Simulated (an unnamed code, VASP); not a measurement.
One calculation of SnSe2, two programs

File INCAR:

```
SYSTEM = SnSe2
ALGO = Normal
EDIFF = 1E-6
EDIFFG = -0.02
ENCUT = 600
GGA = CA
IBRION = 2
ISIF = 3
ISMEAR = 0
LASPH = .TRUE.
LCHARG = .FALSE.
LREAL = .FALSE.
LWAVE = .FALSE.
NELM = 100
NSW = 80
PREC = Accurate
SIGMA = 0.01
```

KPOINTS

```
k-points
0
G
  12 12 4
  0 0 0
```

The input POSCAR:

```
SnSe2
1.0
    3.8110000000      0.0000000000      0.0000000000
   -1.9055000000      3.3004228100      0.0000000000
    0.0000000000      0.0000000000      6.1360000000
Sn Se
1 2
Direct
    0.0000000000      0.0000000000      0.0000000000
    0.3333333300      0.6666666700      0.2490000000
    0.6666666700      0.3333333300      0.7510000000
```

Input for the unnamed code:

```yaml
crystal:
  lattice:
    - [3.811, 0.0, 0.0]
    - [-1.9055, 3.30042281, 0.0]
    - [0.0, 0.0, 6.136]
  atoms:
    - { symbol: Sn, position: [0.0, 0.0, 0.0] }
    - { symbol: Se, position: [0.3333333299999999, 0.66666667, 0.24900000000000003] }
    - { symbol: Se, position: [0.66666667, 0.33333333, 0.751] }
basis:
  ecutwfc: 470.0
kpoints:
  mp_grid:
    grid: [12, 12, 4]
hamiltonian:
  xc: lda
  dispersion: none
scf:
  occupations:
    method: fixed
relax:
  f_tol: 0.02
  cell: {}
```

Alike in both runs: task relaxation of cell and atoms; functional LDA; k mesh 12 × 12 × 4; no spin polarisation.

|  | VASP | unnamed code |
| --- | --- | --- |
| version | VASP 6.6.1 | unnamed code |
| potentials or method | VASP PAW LDA potentials, release 64 (Sn_d, Se), cutoff 600 eV | plane waves, PAW |
| occupations | gaussian, width 0.01 eV | fixed |
| valence electrons in the cell | 26 | 46 |

```tsv
	VASP	unnamed code	unnamed code less VASP
relaxed volume (Å³/atom)	24.57	24.51	-0.057
relaxed length of the cell vector where the two differ most in proportion (Å)	3.806	3.800	-0.0058
```

LDA's correlation is that of Perdew and Zunger in VASP and of Perdew and Wang (1992) in the unnamed code. VASP's potentials hold 26 valence electrons a cell and the unnamed code's 46, so a difference there can come from the potentials and not from the codes. The unnamed code's warnings: metallic iterate.
